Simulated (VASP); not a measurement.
Set up this calculation in VASP 6.6.1, as the native input.

| Quantity | Value |
| --- | --- |
| Task | single point |
| Functional | PBEsol |
| Dispersion | D3(BJ) |
| Potentials or basis | VASP PAW PBE potentials, release 64 (Se, W_sv) |
| Cutoff | 400 eV |
| k mesh | 12 × 12 × 1 |
| Occupations | gaussian, width 0.04 eV |
| Spin | no spin polarisation |
| Dipole correction | yes |
| Further INCAR settings | ALGO = Normal; EDIFF = 1e-06; NBANDS = 20; NELMDL = -8 |

The structure of WSe2 lies in POSCAR:

```
WSe2
1.0
    3.2924392229      0.0000000000      0.0000000000
   -1.6462196114      2.8513360074      0.0000000000
    0.0000000000      0.0000000000     25.0400000000
Se W
2 1
Direct
    0.6666666667      0.3333333333      0.2947147064
    0.6666666667      0.3333333333      0.4272524282
    0.3333333333      0.6666666667      0.3610196129
```

One way to write it, as run:

INCAR

```
SYSTEM = WSe2
ALGO = Normal
DIPOL = 0.5 0.5 0.361
EDIFF = 1E-6
ENCUT = 400
GGA = PS
GGA_COMPAT = .False.
IDIPOL = 3
ISIF = 2
ISMEAR = 0
IVDW = 12
LASPH = .True.
LCHARG = .False.
LDIPOL = .True.
LREAL = .False.
LWAVE = .False.
NBANDS = 20
NELM = 120
NELMDL = -8
PREC = Accurate
SIGMA = 0.04
```

KPOINTS

```
k-points
0
Gamma
  12 12 1
  0 0 0
```

Potentials or basis: VASP PAW PBE potentials, release 64 (Se, W_sv).

Run with:

```console
$ cat potpaw_PBE.64/Se/POTCAR potpaw_PBE.64/W_sv/POTCAR > POTCAR
$ mpirun -np 1 vasp_std > vasp.out
```

It gave:

The largest force is 0.102 eV/Å, the band gap on the k mesh is 1.59 eV and the dispersion energy per atom is -0.284 eV.

Caveat: the PAW data sets were made with another functional, which shifts forces and pressure a little; spin-orbit coupling is left out, which moves the levels of the heavy elements.

Run time: 98 s on 1 thread of Intel(R) Xeon(R) Platinum 8375C CPU @ 2.90GHz (Ice Lake), on a shared host, peak memory 0.32 GiB.
